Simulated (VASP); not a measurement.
# Li16H (a cell with a defect) in VASP: single point with PBE

Aim: the single point of Li16H (a cell with a defect) with PBE.

All numbers are computed with VASP 6.6.1; they aren't measurements. Logs are shortened: lines on timing, memory, paths and dates and some standing lists are left out, and cuts for length are marked.

### Step 1. The cell of the first run

The cell holds a defect, 17 atoms: a = 6.980 Å, b = 6.980 Å, c = 6.980 Å, α = 90.00°, β = 90.00°, γ = 90.00°.

### Step 2. Single point, PBE

The input, INCAR:

```
SYSTEM = Li16H
PREC = Accurate ; ENCUT = 520
EDIFF = 1E-6 ; ISMEAR = -1
SIGMA = 0.05 ; LREAL = Auto
LASPH = .TRUE. ; NELM = 100
ALGO = Normal ; ISIF = 2
LWAVE = .FALSE. ; LCHARG = .FALSE.
GGA = PE ; NBANDS = 38
```

The input, KPOINTS:

```
regular mesh
0
G
  4 4 4
  0 0 0
```

The input, POSCAR:

```
Li16H
1.0
    6.9800000000      0.0000000000      0.0000000000
    0.0000000000      6.9800000000      0.0000000000
    0.0000000000      0.0000000000      6.9800000000
Li H
16 1
Direct
    0.0301730659      0.0010346705     -0.0012584527
    0.4698541547      0.0009590258     -0.0014732092
    0.0092806590      0.5011775072      0.0076561605
   -0.0138795129      0.0004555874      0.5190839542
    0.2496517192      0.2274017192      0.2535277937
    0.4906522923      0.5011494269      0.0076077364
    0.5140366762      0.0004446991      0.5191391117
    0.7496017192      0.2396402579      0.2390687679
   -0.0120224928      0.5004942693      0.4851260745
    0.2497213467      0.7721876791      0.2545732092
    0.2498414040      0.2658712034      0.7283090258
    0.5117561605      0.5004757880      0.4850444126
    0.7496416905      0.7603406877      0.2395972779
    0.7498603152      0.2555542980      0.7675426934
    0.2498465616      0.7341287966      0.7286666189
    0.7498868195      0.7456401146      0.7680464183
    0.2503886819     -0.0012435530      0.1327964183
```

Potentials or basis: VASP PAW PBE potentials, release 64 (Li_sv, H).

Command:

```console
cat potpaw_PBE.64/Li_sv/POTCAR potpaw_PBE.64/H/POTCAR > POTCAR
mpirun -np 1 vasp_std > vasp.out
```

OUTCAR:

```text
SYSTEM = Li16H
   PREC = Accurate
   ENCUT = 520
   EDIFF = 1E-6
   ISMEAR = -1
   LREAL = Auto
   LASPH = .TRUE.
   NELM = 100
   ISIF = 2
   GGA = PE

 ion  position               nearest neighbor table
   1  0.030  0.001  0.999-
   2  0.470  0.001  0.999-
   3  0.009  0.501  0.008-
   4  0.986  0.000  0.519-
   5  0.250  0.227  0.254-
   6  0.491  0.501  0.008-
[... 9 lines left out ...]
  16  0.750  0.746  0.768-
  17  0.250  0.999  0.133-

  LATTYP: Found a simple cubic cell.
 ALAT       =     6.9800000000

  Lattice vectors:

 A1 = (   6.9800000000,   0.0000000000,   0.0000000000)
 A2 = (   0.0000000000,   6.9800000000,   0.0000000000)
 A3 = (   0.0000000000,   0.0000000000,   6.9800000000)

Analysis of symmetry for initial positions (statically):
=====================================================================
 Subroutine PRICEL returns:
 Original cell was already a primitive cell.

 Routine SETGRP: Setting up the symmetry group for a
 simple cubic supercell.

 Subroutine GETGRP returns: Found  1 space group operations
 (whereof  1 operations were pure point group operations)
 out of a pool of 48 trial point group operations.

The static configuration has the point symmetry C_1 .

Analysis of symmetry for dynamics (positions and initial velocities):
=====================================================================
 Subroutine PRICEL returns:
 Original cell was already a primitive cell.

 Routine SETGRP: Setting up the symmetry group for a
 simple cubic supercell.

 Subroutine GETGRP returns: Found  1 space group operations
 (whereof  1 operations were pure point group operations)
 out of a pool of 48 trial point group operations.

The dynamic configuration has the point symmetry C_1 .

 Subroutine INISYM returns: Found  1 space group operations
 (whereof  1 operations are pure point group operations),
 and found     1 'primitive' translations

----------------------------------------------------------------------------------------

                                     Primitive cell

  volume of cell :     340.0684

  direct lattice vectors                    reciprocal lattice vectors
     6.980000000  0.000000000  0.000000000     0.143266476  0.000000000  0.000000000
     0.000000000  6.980000000  0.000000000     0.000000000  0.143266476  0.000000000
     0.000000000  0.000000000  6.980000000     0.000000000  0.000000000  0.143266476

  length of vectors
     6.980000000  6.980000000  6.980000000     0.143266476  0.143266476  0.143266476

  position of ions in fractional coordinates (direct lattice)
     0.030173066  0.001034670  0.998741547
     0.469854155  0.000959026  0.998526791
     0.009280659  0.501177507  0.007656160
     0.986120487  0.000455587  0.519083954
     0.249651719  0.227401719  0.253527794
     0.490652292  0.501149427  0.007607736
[... 9 lines left out ...]
     0.749886819  0.745640115  0.768046418
     0.250388682  0.998756447  0.132796418

  ion indices of the primitive-cell ions
   primitive index   ion index
                 1           1
                 2           2
                 3           3
                 4           4
                 5           5
                 6           6
[... 9 lines left out ...]
                16          16
                17          17

----------------------------------------------------------------------------------------

 KPOINTS: regular mesh

Automatic generation of k-mesh.
 Grid dimensions read from file:
 generate k-points for:    4    4    4

 Generating k-lattice:

  Cartesian coordinates                     Fractional coordinates (reciprocal lattice)
     0.035816619  0.000000000  0.000000000     0.250000000  0.000000000  0.000000000
     0.000000000  0.035816619  0.000000000     0.000000000  0.250000000  0.000000000
     0.000000000  0.000000000  0.035816619     0.000000000  0.000000000  0.250000000

  Length of vectors
     0.035816619  0.035816619  0.035816619

  Shift w.r.t. Gamma in fractional coordinates (k-lattice)
     0.000000000  0.000000000  0.000000000

 Subroutine IBZKPT returns following result:
 ===========================================

 Found     36 irreducible k-points:

 Following reciprocal coordinates:
            Coordinates               Weight
  0.000000  0.000000  0.000000      1.000000
  0.250000  0.000000  0.000000      2.000000
  0.000000  0.250000  0.000000      2.000000
  0.000000  0.000000  0.250000      2.000000
  0.500000  0.000000  0.000000      1.000000
  0.000000  0.500000  0.000000      1.000000
[... 16 lines left out ...]
  0.250000  0.250000  0.250000      2.000000
 -0.250000  0.250000  0.250000      2.000000
 [... further k-points ...]
   k-points           NKPTS =     36   k-points in BZ     NKDIM =     36   number of bands    NBANDS=     38
   number of dos      NEDOS =    301   number of ions     NIONS =     17
   total plane-waves  NPLWV = 157464
   dimension x,y,z NGX =    54 NGY =   54 NGZ =   54
   dimension x,y,z NGXF=   108 NGYF=  108 NGZF=  108
   ions per type =              16   1
   NGX,Y,Z   is equivalent  to a cutoff of  12.86, 12.86, 12.86 a.u.
   NGXF,Y,Z  is equivalent  to a cutoff of  25.72, 25.72, 25.72 a.u.
 SYSTEM =  Li16H
   PREC   = accura    normal or accurate (medium, high low for compatibility)
   ISTART =      0    job   : 0-new  1-cont  2-samecut
   ICHARG =      2    charge: 1-file 2-atom 10-const
   ISPIN  =      1    spin polarized calculation?
   LNONCOLLINEAR =      F non collinear calculations
   LSORBIT =      F    spin-orbit coupling
   LASPH  =      T    aspherical Exc in radial PAW
   ENCUT  =  520.0 eV  38.22 Ry    6.18 a.u.  12.98 12.98 12.98*2*pi/ulx,y,z
   NELM   =    100;   NELMIN=  2; NELMDL= -5     # of ELM steps
   EDIFF  = 0.1E-05   stopping-criterion for ELM
   LREAL  =      T    real-space projection
   EDIFFG = 0.1E-04   stopping-criterion for IOM
   NSW    =      0    number of steps for IOM
   IBRION =     -1    ionic relax: 0-MD 1-quasi-New 2-CG
   NFREE  =      0    steps in history (QN), initial steepest desc. (CG)
   ISIF   =      2    stress and relaxation
   ISYM   =      2    0-nonsym 1-usesym 2-fastsym
   POTIM  = 0.5000    time-step for ionic-motion
   TEBEG  =    0.0;   TEEND  =   0.0 temperature during run
   PSTRESS=    0.0 pullay stress
   NELECT =      49.0000    total number of electrons
   NUPDOWN=      -1.0000    fix difference up-down
   EMIN   =  10.00;   EMAX   =-10.00  energy-range for DOS
   EFERMI =   0.00;   METHOD = LEGACY
   ISMEAR =    -1;   SIGMA  =   0.05  broadening in eV -4-tet -1-fermi 0-gaus
   EFERMI_NEDOS =   21; number of points for ismear=-14 and -15
   IALGO  =     38    algorithm
   IMIX   =      4    mixing-type and parameters
     AMIX     =   0.40;   BMIX     =  1.00
     AMIX_MAG =   1.60;   BMIX_MAG =  1.00
  volume/ion in A,a.u.               =      20.00       134.99
  Fermi-wavevector in a.u.,A,eV,Ry     =   0.858258  1.621873 10.022155  0.736608
  Thomas-Fermi vector in A             =   1.975436
   LORBIT       =      0    0 simple, 1 ext, 2 COOP (PROOUT), +10 PAW based schemes
   GGA     = PE    functional components
   LHFCALC =     F    Hartree Fock is set to
   AEXX    =    0.0000 exact exchange contribution
   IVDW    =     0    specifies the selected vdW correction
   LEPSILON=     F    determine dielectric tensor
   LRPA    =     F    only Hartree local field effects (RPA)
 non-spin polarized calculation
  energy-cutoff  :      520.00
  volume of cell :      340.07
 maximum number of plane-waves:      9183
 NGX is ok and might be reduce to    54

 number of electron      48.9999980 magnetization

 Free energy of the ion-electron system (eV)
  ---------------------------------------------------
  ext. energy  EPLUGINS =         0.00000000
  ---------------------------------------------------
  free energy    TOTEN  =       -34.22286342 eV

  energy without entropy =      -34.13304196  energy(sigma->0) =      -34.17795269

 E-fermi :   0.5442     XC(G=0):  -6.9633

 val. band max:        0.5428241515   @ k =   0.5000   0.2500   0.2500
 cond. band min:       0.5447442163   @ k =   0.5000   0.0000   0.2500
 fundamental gap:      0.0019200648
 Fermi energy:         0.5442205342

 k-point     1 :       0.0000    0.0000    0.0000
  band No.  band energies     occupation
      1     -46.1500      2.00000
      2     -46.1473      2.00000
      3     -46.1249      2.00000
      4     -46.1229      2.00000
      5     -46.0825      2.00000
      6     -46.0785      2.00000
[... 28 lines left out ...]
     35       3.5839      0.00000
     36       3.7532      0.00000

 k-point     2 :       0.2500    0.0000    0.0000
  band No.  band energies     occupation
      1     -46.1496      2.00000
      2     -46.1477      2.00000
      3     -46.1249      2.00000
      4     -46.1229      2.00000
      5     -46.0825      2.00000
      6     -46.0785      2.00000
[... 28 lines left out ...]
     35       3.7976      0.00000
     36       3.9572      0.00000

 k-point     3 :       0.0000    0.2500    0.0000
  band No.  band energies     occupation
      1     -46.1499      2.00000
      2     -46.1474      2.00000
      3     -46.1251      2.00000
      4     -46.1228      2.00000
      5     -46.0822      2.00000
      6     -46.0790      2.00000
[... 28 lines left out ...]
     35       3.7927      0.00000
     36       4.0143      0.00000
[... 742 lines left out ...]
 k-point    23 :       0.2500    0.2500    0.2500
  band No.  band energies     occupation
      1     -46.1496      2.00000
      2     -46.1477      2.00000
      3     -46.1250      2.00000
      4     -46.1228      2.00000
      5     -46.0820      2.00000
      6     -46.0789      2.00000
[... 28 lines left out ...]
     35       3.6882      0.00000
     36       4.2169      0.00000

 k-point    24 :      -0.2500    0.2500    0.2500
  band No.  band energies     occupation
      1     -46.1496      2.00000
      2     -46.1477      2.00000
      3     -46.1250      2.00000
      4     -46.1228      2.00000
      5     -46.0820      2.00000
      6     -46.0789      2.00000
[... 28 lines left out ...]
     35       3.6879      0.00000
     36       4.2170      0.00000

 [... further k-points ...]

 [bands above 36 left out]

------------------------ aborting loop because EDIFF is reached ----------------------------------------

  FORCE on cell =-STRESS in cart. coord.  units (eV):
  Direction    XX          YY          ZZ          XY          YZ          ZX
  --------------------------------------------------------------------------------------
  -------------------------------------------------------------------------------------
  Total       -1.1836427     -1.2676629     -1.3603692      0.0010040     -0.0054517     -0.0050755
  in kB       -5.5765413     -5.9723891     -6.4091598      0.0047301     -0.0256848     -0.0239125
  external PRESSURE =      -5.9860301 kB  Pullay stress =       0.0000000 kB

 VOLUME and BASIS-vectors are now :
 -----------------------------------------------------------------------------
  energy-cutoff  :      520.00
  volume of cell :      340.07
      direct lattice vectors                 reciprocal lattice vectors
     6.980000000  0.000000000  0.000000000     0.143266476  0.000000000  0.000000000
     0.000000000  6.980000000  0.000000000     0.000000000  0.143266476  0.000000000
     0.000000000  0.000000000  6.980000000     0.000000000  0.000000000  0.143266476

 POSITION                                       TOTAL-FORCE (eV/Angst)
 -----------------------------------------------------------------------------------
      0.21061      0.00722      6.97122        -0.015931     -0.010639     -0.011517
      3.27958      0.00669      6.96972         0.017109     -0.008782     -0.012426
      0.06478      3.49822      0.05344        -0.005175     -0.013766     -0.005828
      6.88312      0.00318      3.62321        -0.013845     -0.003525     -0.005945
      1.74257      1.58726      1.76962         0.003244     -0.002195      0.012398
      3.42475      3.49802      0.05310         0.001743     -0.013491     -0.006278
[... 9 lines left out ...]
      5.23421      5.20457      5.36096         0.001210     -0.002981      0.001827
      1.74771      6.97132      0.92692        -0.008615      0.025067      0.002630
 -----------------------------------------------------------------------------------
    total drift:                               -0.002115     -0.006617     -0.004891

  FREE ENERGIE OF THE ION-ELECTRON SYSTEM (eV)
  ---------------------------------------------------
  free  energy   TOTEN  =       -34.2228634227 eV

  energy  without entropy=      -34.1330419641  energy(sigma->0) =      -34.17795269
```

Run time: 7.5 min. Hardware: 1 thread of AMD EPYC 9R45 (Zen 5), shared host; peak memory 0.5 GiB.

Results:

```
Free energy            : -34.2229 eV
Largest force          : 0.027 eV/Å
Band gap on the k mesh : zero (an odd number of electrons rules out a gap without spin polarisation)
```

Forces in eV/Å, atoms in the order of the input:
```
Li  -0.016 -0.011 -0.012
Li   0.017 -0.009 -0.012
Li  -0.005 -0.014 -0.006
Li  -0.014 -0.004 -0.006
Li   0.003 -0.002  0.012
Li   0.002 -0.013 -0.006
Li   0.008 -0.003 -0.006
Li   0.003  0.010  0.008
Li   0.002 -0.005 -0.008
Li   0.002  0.005  0.010
Li   0.002  0.011  0.008
Li  -0.004 -0.004 -0.006
Li   0.004  0.004  0.007
Li   0.001  0.010  0.007
Li   0.001  0.004  0.004
Li   0.001 -0.003  0.002
H   -0.009  0.025  0.003
```

Caveat: the cutoff is under 1.25 times the usual one of these potentials, so pressure, stress and relaxed cells hold a basis-set (Pulay) error.
